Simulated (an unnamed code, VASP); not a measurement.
# One calculation of SiC, two programs

File INCAR:

```
  ALGO = Normal
  DIPOL = 0.5 0.5 0.500
  EDIFF = 1E-6
  ENCUT = 520
  GGA = PS
  GGA_COMPAT = F
  IDIPOL = 3
  ISIF = 2
  ISMEAR = 0
  LASPH = T
  LCHARG = F
  LDIPOL = T
  LREAL = F
  LWAVE = F
  NBANDS = 11
  NELM = 120
  NELMDL = -8
  PREC = Accurate
  SIGMA = 0.03
```

File KPOINTS:

```
k-points
0
Gamma
  12 12 1
```

File POSCAR:

```
SiC
1.0
    3.0949281061      0.0000000000      0.0000000000
   -1.5474640531      2.6802863628      0.0000000000
    0.0000000000      0.0000000000     16.0000000000
Si C
1 1
Direct
    0.3333333333      0.6666666667      0.5000000000
    0.6666666667      0.3333333333      0.5000000000
```

Input for the unnamed code:

```yaml
crystal:
  lattice:
    - [3.0949281061, 0.0, 0.0]
    - [-1.5474640531, 2.6802863628, 0.0]
    - [0.0, 0.0, 16.0]
  atoms:
    - { symbol: Si, position: [0.3333333333, 0.6666666667, 0.5] }
    - { symbol: C, position: [0.6666666667, 0.3333333333, 0.5] }
basis:
  ecutwfc: 420
kpoints:
  mp_grid: { grid: [12, 12, 1] }
hamiltonian:
  xc: pbesol
  pseudopotentials: { kind: paw, paw: { folder: soft_1 } }
scf:
  occupations: { method: gaussian, width: 0.03 }
  n_extra_bands: 6
  max_iter: 160
output:
  forces: true
  eigenvalues: true
  write_density: true
  write_potential: true
  elf: true
  volumetric_format: npy
efield:
  axis: 3
  dipole_correction: true
```

Alike in both runs: task single point; functional PBEsol; k mesh 12 × 12 × 1; occupations gaussian, width 0.03 eV; no spin polarisation.

|  | VASP | unnamed code |
| --- | --- | --- |
| version | VASP 6.6.1 | unnamed code |
| potentials or method | VASP PAW PBE potentials, release 64 (Si, C) | scalar-relativistic, plane waves, PAW |
| plane-wave cutoff (eV) | 520 | 420 |
| valence electrons in the cell | 8 | 8 |

|  | VASP | unnamed code | unnamed code less VASP |
| --- | --- | --- | --- |
| gap on the k mesh at the Fermi level (eV) | 2.50 | 2.51 | +0.009 |
| least direct gap on the mesh (eV) | 2.53 | 2.54 | +0.009 |

VASP's potentials were made for PBE, not for PBEsol, and the unnamed code warns of the same on its side. The functional is the same, so the differences come from potentials, cutoffs and numerics.

How long it took:

|  | unnamed code | VASP |
| --- | --- | --- |
| wall time | 1.2 s | not given |
| run on | 4 threads | 1 core |
| processor | Intel Xeon Platinum 8259CL (Skylake/Cascade Lake) | Intel Xeon Platinum 8488C (Sapphire Rapids) |
| launch command | `dft run input.yaml --threads 4 --pin off --max-ram 10240MiB --backend cpu --events-out ev --progress --plain --runs-dir out` | `mpirun -np 1 vasp_std > vasp.out` |

Each time is that of a single run on a shared host, so it is rough. A time includes anything else that the run computed. The unnamed code was a development build. These times show the scale of the cost.
